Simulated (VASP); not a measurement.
A run of VASP 6.6.1:

The input POSCAR:

```
AlRh
1.0
    2.9897200000      0.0000000000      0.0000000000
    0.0000000000      2.9897200000      0.0000000000
    0.0000000000      0.0000000000      2.9897200000
Rh Al
1 1
Direct
    0.5000000000      0.5000000000      0.5000000000
    0.0000000000      0.0000000000      0.0000000000
```

The input INCAR.step1:

```
SYSTEM = AlRh
PREC = Accurate
ENCUT = 550
ISMEAR = -1
SIGMA = 0.1
LREAL = .False.
LASPH = .True.
NELM = 200
LNONCOLLINEAR = .True.
MAGMOM = 0 0 0 0 0 0
LSORBIT = .True.
GGA_COMPAT = .False.
LMAXMIX = 4
NBANDS = 30
GGA = PE
ALGO = Normal
EDIFF = 1E-5
LWAVE = .True.
LCHARG = .False.
```

File INCAR.step2:

```
SYSTEM = AlRh
PREC = Accurate
ENCUT = 550
EDIFF = 1E-6
ISMEAR = -1
SIGMA = 0.1
LREAL = .False.
LASPH = .True.
NELM = 200
ALGO = Normal
ISIF = 2
LWAVE = .False.
LCHARG = .True.
LNONCOLLINEAR = .True.
MAGMOM = 0 0 0 0 0 0
LORBIT = 11
LSORBIT = .True.
GGA_COMPAT = .False.
LORBMOM = .True.
LMAXMIX = 4
METAGGA = R2SCAN
LMIXTAU = .True.
LVHAR = .True.
NBANDS = 30
ISTART = 1
```

KPOINTS

```
Automatic mesh
0
Gamma
  6 6 6
  0.5 0.5 0.5
```

Potentials or basis: VASP PAW PBE potentials, release 64 (Rh_pv, Al).

Launch:

```bash
$ cat potpaw_PBE.64/Rh_pv/POTCAR potpaw_PBE.64/Al/POTCAR > POTCAR
$ cp INCAR.step1 INCAR
$ mpirun -np 1 vasp_ncl > vasp.out
$ cp INCAR.step2 INCAR
$ mpirun -np 1 vasp_ncl > vasp.out
```

Hardware: 1 thread of Intel Xeon 8481C, on a shared host.

Problem. How long does it take, and how much memory?

Solution. Run time: 100 s on 1 thread of Intel Xeon 8481C (shared host), peak memory 0.22 GiB. Counts: k points 10.
